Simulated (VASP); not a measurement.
# NiF (P4mm) in VASP: single point with PBE

Aim: the single point of NiF with PBE.

Everything below comes from runs of VASP 6.6.1. Logs are shortened: lines on timing, memory, paths and dates and some standing lists are left out, and cuts for length are marked.

## 1. The cell of the first run

The structure is tetragonal, space group P4mm (No. 99). Conventional cell: a = 3.484 Å, b = 3.484 Å, c = 4.153 Å, α = 90.00°, β = 90.00°, γ = 90.00°. Ni (site symmetry 2mm) has 4 F at 2.16 to 2.20 Å and 4 Ni at 2.46 Å within 2.9 Å. F (site symmetry 4mm) has 4 Ni at 2.20 Å and 4 F at 2.90 Å within 2.9 Å. Within 2.9 Å of F (site symmetry 4mm) lie 4 Ni at 2.16 Å and 4 F at 2.90 Å.

## 2. Single point, PBE, collinear spin, ferromagnetic start

File INCAR:

```
ALGO = Normal
EDIFF = 1E-6
ENCUT = 600
GGA = PE
GGA_COMPAT = False
ISIF = 2
ISMEAR = 0
ISPIN = 2
KPAR = 4
LASPH = True
LCHARG = False
LMAXMIX = 4
LORBIT = 11
LREAL = False
LWAVE = False
MAGMOM = 1.2 1.2 0 0
NBANDS = 29
NELM = 200
PREC = Accurate
SIGMA = 0.1
```

File KPOINTS:

```
k-points
0
Gamma
  14 14 12
```

File POSCAR:

```
NiF
1.0
    3.4836823421      0.0000000000      0.0000000000
    0.0000000000      3.4836823421      0.0000000000
    0.0000000000      0.0000000000      4.1534872853
Ni F
2 2
Direct
    0.0000000000      0.5000000000      0.9954873991
    0.5000000000      0.0000000000      0.9954873991
    0.5000000000      0.5000000000      0.3204423897
    0.0000000000      0.0000000000      0.6885828220
```

Potentials or basis: VASP PAW PBE potentials, release 64 (Ni, F).

On the command line:

```sh
cat potpaw_PBE.64/Ni/POTCAR potpaw_PBE.64/F/POTCAR > POTCAR
mpirun -np 4 vasp_std > vasp.out
```

OUTCAR:

```text
EDIFF = 1E-6
   ENCUT = 600
   GGA = PE
   ISIF = 2
   ISMEAR = 0
   ISPIN = 2
   LASPH = True
   LORBIT = 11
   LREAL = False
   NELM = 200
   PREC = Accurate

 ion  position               nearest neighbor table
   1  0.000  0.500  0.995-   4 2.16   4 2.16   3 2.20   3 2.20   2 2.46   2 2.46   2 2.46   2 2.46

   2  0.500  0.000  0.995-   4 2.16   4 2.16   3 2.20   3 2.20   1 2.46   1 2.46   1 2.46   1 2.46

   3  0.500  0.500  0.320-   1 2.20   2 2.20   2 2.20   1 2.20
   4  0.000  0.000  0.689-   1 2.16   2 2.16   1 2.16   2 2.16

  LATTYP: Found a simple tetragonal cell.
 ALAT       =     3.4836823421
 C/A-ratio  =     1.1922692362

  Lattice vectors:

 A1 = (   3.4836823421,   0.0000000000,   0.0000000000)
 A2 = (   0.0000000000,   3.4836823421,   0.0000000000)
 A3 = (   0.0000000000,   0.0000000000,   4.1534872853)

Analysis of symmetry for initial positions (statically):
=====================================================================
 Subroutine PRICEL returns:
 Original cell was already a primitive cell.

 Routine SETGRP: Setting up the symmetry group for a
 simple tetragonal supercell.

 Subroutine GETGRP returns: Found  8 space group operations
 (whereof  8 operations were pure point group operations)
 out of a pool of 16 trial point group operations.

The static configuration has the point symmetry C_4v.

Analysis of symmetry for dynamics (positions and initial velocities):
=====================================================================
 Subroutine PRICEL returns:
 Original cell was already a primitive cell.

 Routine SETGRP: Setting up the symmetry group for a
 simple tetragonal supercell.

 Subroutine GETGRP returns: Found  8 space group operations
 (whereof  8 operations were pure point group operations)
 out of a pool of 16 trial point group operations.

The dynamic configuration has the point symmetry C_4v.

Analysis of structural, dynamic, and magnetic symmetry:
=====================================================================
 Subroutine PRICEL returns:
 Original cell was already a primitive cell.

 Routine SETGRP: Setting up the symmetry group for a
 simple tetragonal supercell.

 Subroutine GETGRP returns: Found  8 space group operations
 (whereof  8 operations were pure point group operations)
 out of a pool of 16 trial point group operations.

The overall configuration has the point symmetry C_4v.

 Subroutine INISYM returns: Found  8 space group operations
 (whereof  8 operations are pure point group operations),
 and found     1 'primitive' translations

----------------------------------------------------------------------------------------

                                     Primitive cell

  volume of cell :      50.4069

  direct lattice vectors                    reciprocal lattice vectors
     3.483682342  0.000000000  0.000000000     0.287052579  0.000000000  0.000000000
     0.000000000  3.483682342  0.000000000     0.000000000  0.287052579  0.000000000
     0.000000000  0.000000000  4.153487285     0.000000000  0.000000000  0.240761541

  length of vectors
     3.483682342  3.483682342  4.153487285     0.287052579  0.287052579  0.240761541

  position of ions in fractional coordinates (direct lattice)
     0.000000000  0.500000000  0.995487399
     0.500000000  0.000000000  0.995487399
     0.500000000  0.500000000  0.320442390
     0.000000000  0.000000000  0.688582822

  ion indices of the primitive-cell ions
   primitive index   ion index
                 1           1
                 2           2
                 3           3
                 4           4

----------------------------------------------------------------------------------------

 KPOINTS: k-points

Automatic generation of k-mesh.
 Grid dimensions read from file:
 generate k-points for:   14   14   12

 Generating k-lattice:

  Cartesian coordinates                     Fractional coordinates (reciprocal lattice)
     0.020503756  0.000000000  0.000000000     0.071428571  0.000000000  0.000000000
     0.000000000  0.020503756  0.000000000     0.000000000  0.071428571  0.000000000
     0.000000000  0.000000000  0.020063462     0.000000000  0.000000000  0.083333333

  Length of vectors
     0.020503756  0.020503756  0.020063462

  Shift w.r.t. Gamma in fractional coordinates (k-lattice)
     0.000000000  0.000000000  0.000000000

 Subroutine IBZKPT returns following result:
 ===========================================

 Found    252 irreducible k-points:

 Following reciprocal coordinates:
            Coordinates               Weight
  0.000000  0.000000  0.000000      1.000000
  0.071429  0.000000  0.000000      4.000000
  0.142857  0.000000  0.000000      4.000000
  0.214286  0.000000  0.000000      4.000000
  0.285714  0.000000  0.000000      4.000000
  0.357143  0.000000  0.000000      4.000000
[... 16 lines left out ...]
  0.285714  0.214286  0.000000      8.000000
  0.357143  0.214286  0.000000      8.000000
 [... further k-points ...]
   k-points           NKPTS =    252   k-points in BZ     NKDIM =    252   number of bands    NBANDS=     29
   number of dos      NEDOS =    301   number of ions     NIONS =      4
   total plane-waves  NPLWV =  28224
   dimension x,y,z NGX =    28 NGY =   28 NGZ =   36
   dimension x,y,z NGXF=    56 NGYF=   56 NGZF=   72
   ions per type =               2   2
   NGX,Y,Z   is equivalent  to a cutoff of  13.36, 13.36, 14.41 a.u.
   NGXF,Y,Z  is equivalent  to a cutoff of  26.72, 26.72, 28.82 a.u.
 SYSTEM =  unknown system
   PREC   = accura    normal or accurate (medium, high low for compatibility)
   ISTART =      0    job   : 0-new  1-cont  2-samecut
   ICHARG =      2    charge: 1-file 2-atom 10-const
   ISPIN  =      2    spin polarized calculation?
   LNONCOLLINEAR =      F non collinear calculations
   LSORBIT =      F    spin-orbit coupling
   LASPH  =      T    aspherical Exc in radial PAW
   ENCUT  =  600.0 eV  44.10 Ry    6.64 a.u.   6.96  6.96  8.30*2*pi/ulx,y,z
   NELM   =    200;   NELMIN=  2; NELMDL= -5     # of ELM steps
   EDIFF  = 0.1E-05   stopping-criterion for ELM
   LREAL  =      F    real-space projection
   EDIFFG = 0.1E-04   stopping-criterion for IOM
   NSW    =      0    number of steps for IOM
   IBRION =     -1    ionic relax: 0-MD 1-quasi-New 2-CG
   NFREE  =      0    steps in history (QN), initial steepest desc. (CG)
   ISIF   =      2    stress and relaxation
   ISYM   =      2    0-nonsym 1-usesym 2-fastsym
   POTIM  = 0.5000    time-step for ionic-motion
   TEBEG  =    0.0;   TEEND  =   0.0 temperature during run
   PSTRESS=    0.0 pullay stress
   NELECT =      34.0000    total number of electrons
   NUPDOWN=      -1.0000    fix difference up-down
   EMIN   =  10.00;   EMAX   =-10.00  energy-range for DOS
   EFERMI =   0.00;   METHOD = LEGACY
   ISMEAR =     0;   SIGMA  =   0.10  broadening in eV -4-tet -1-fermi 0-gaus
   EFERMI_NEDOS =   21; number of points for ismear=-14 and -15
   IALGO  =     38    algorithm
   IMIX   =      4    mixing-type and parameters
     AMIX     =   0.40;   BMIX     =  1.00
     AMIX_MAG =   1.60;   BMIX_MAG =  1.00
  volume/ion in A,a.u.               =      12.60        85.04
  Fermi-wavevector in a.u.,A,eV,Ry     =   1.435725  2.713126 28.045759  2.061305
  Thomas-Fermi vector in A             =   2.554992
   LORBIT       =     11    0 simple, 1 ext, 2 COOP (PROOUT), +10 PAW based schemes
   GGA     = PE    functional components
   LHFCALC =     F    Hartree Fock is set to
   AEXX    =    0.0000 exact exchange contribution
   IVDW    =     0    specifies the selected vdW correction
   LEPSILON=     F    determine dielectric tensor
   LRPA    =     F    only Hartree local field effects (RPA)
 spin polarized calculation
 Gauss-broadening in eV      SIGMA  =   0.10
  energy-cutoff  :      600.00
  volume of cell :       50.41
 maximum number of plane-waves:      1702
 NGX is ok and might be reduce to    28
   NGX = 13   NGY = 13   NGZ = 17

 number of electron      33.9999981 magnetization       2.2546942

 Free energy of the ion-electron system (eV)
  ---------------------------------------------------
  ext. energy  EPLUGINS =         0.00000000
  ---------------------------------------------------
  free energy    TOTEN  =       -16.19127814 eV

  energy without entropy =      -16.14258665  energy(sigma->0) =      -16.16693239

 E-fermi :   3.9313     XC(G=0): -10.5105

 val. band max:        3.9305019491   @ k =   0.5000   0.3571   0.3333
 cond. band min:       3.9324139960   @ k =   0.5000   0.0000   0.0833
 fundamental gap:      0.0019120469
 Fermi energy:         3.9312703100

 spin component 1

 k-point     1 :       0.0000    0.0000    0.0000
  band No.  band energies     occupation
      1     -20.1950      1.00000
      2     -19.6005      1.00000
      3      -2.8678      1.00000
      4      -1.9430      1.00000
      5      -1.9430      1.00000
      6      -1.7457      1.00000
[... 757 lines left out ...]
     28      21.6951      0.00000
     29      22.1148      0.00000

 [... further k-points ...]

 spin component 2

 k-point     1 :       0.0000    0.0000    0.0000
  band No.  band energies     occupation
      1     -20.0818      1.00000
      2     -19.5231      1.00000
      3      -2.7748      1.00000
      4      -1.7511      1.00000
      5      -1.7511      1.00000
      6      -1.5578      1.00000
[... 757 lines left out ...]
     28      21.8164      0.00000
     29      22.2830      0.00000

 [... further k-points ...]

------------------------ aborting loop because EDIFF is reached ----------------------------------------

  FORCE on cell =-STRESS in cart. coord.  units (eV):
  Direction    XX          YY          ZZ          XY          YZ          ZX
  --------------------------------------------------------------------------------------
  -------------------------------------------------------------------------------------
  Total       -0.0362448     -0.0362448     -0.1399818      0.0000000     -0.0000000      0.0000000
  in kB       -1.1520359     -1.1520359     -4.4493041      0.0000000     -0.0000000      0.0000000
  external PRESSURE =      -2.2511253 kB  Pullay stress =       0.0000000 kB

 VOLUME and BASIS-vectors are now :
 -----------------------------------------------------------------------------
  energy-cutoff  :      600.00
  volume of cell :       50.41
      direct lattice vectors                 reciprocal lattice vectors
     3.483682342  0.000000000  0.000000000     0.287052579  0.000000000  0.000000000
     0.000000000  3.483682342  0.000000000     0.000000000  0.287052579  0.000000000
     0.000000000  0.000000000  4.153487285     0.000000000  0.000000000  0.240761541

 POSITION                                       TOTAL-FORCE (eV/Angst)
 -----------------------------------------------------------------------------------
      0.00000      1.74184      4.13474         0.000000      0.000000      0.004417
      1.74184      0.00000      4.13474         0.000000      0.000000      0.004417
      1.74184      1.74184      1.33095         0.000000     -0.000000     -0.001401
      0.00000      0.00000      2.86002         0.000000      0.000000     -0.007434
 -----------------------------------------------------------------------------------
    total drift:                                0.000000     -0.000000      0.000562

  FREE ENERGIE OF THE ION-ELECTRON SYSTEM (eV)
  ---------------------------------------------------
  free  energy   TOTEN  =       -16.1912781374 eV

  energy  without entropy=      -16.1425866517  energy(sigma->0) =      -16.16693239

 total charge

# of ion       s       p       d       tot
------------------------------------------
    1        0.301   0.271   8.380   8.952
    2        0.301   0.271   8.380   8.952
    3        1.744   4.266   0.000   6.010
    4        1.744   4.271   0.000   6.015
--------------------------------------------------
tot          4.089   9.081  16.760  29.929

 magnetization (x)

# of ion       s       p       d       tot
------------------------------------------
    1       -0.004  -0.010   1.101   1.087
    2       -0.004  -0.010   1.101   1.087
    3        0.000   0.037   0.000   0.037
    4        0.001   0.064   0.000   0.065
--------------------------------------------------
tot         -0.008   0.083   2.202   2.277
```

It took 3.9 min on 4 MPI ranks of Intel Xeon Platinum 8559C (Emerald Rapids), shared host; peak memory 0.65 GiB.

Results:

| Property | Result |
| --- | --- |
| Free energy | -16.1913 eV |
| Pressure | -0.2 GPa |
| Largest force | 0.007 eV/Å |
| Net moment | 2.25 μB per cell |
| Site moments | Ni +1.09; F +0.04, +0.07 μB |
| Valence electrons inside the program's atomic spheres | Ni 8.95; F 6.01 |

Forces on the atoms (eV/Å):
```
Ni   0.000  0.000  0.004
Ni   0.000  0.000  0.004
F    0.000  0.000 -0.001
F    0.000  0.000 -0.007
```

Caveat: semilocal functionals often make such compounds metallic where correlation or magnetic order opens a gap, which also shifts bond lengths. With open d or f shells a metallic result of PBE can be an artefact of self-interaction; +U or a hybrid may open a gap.
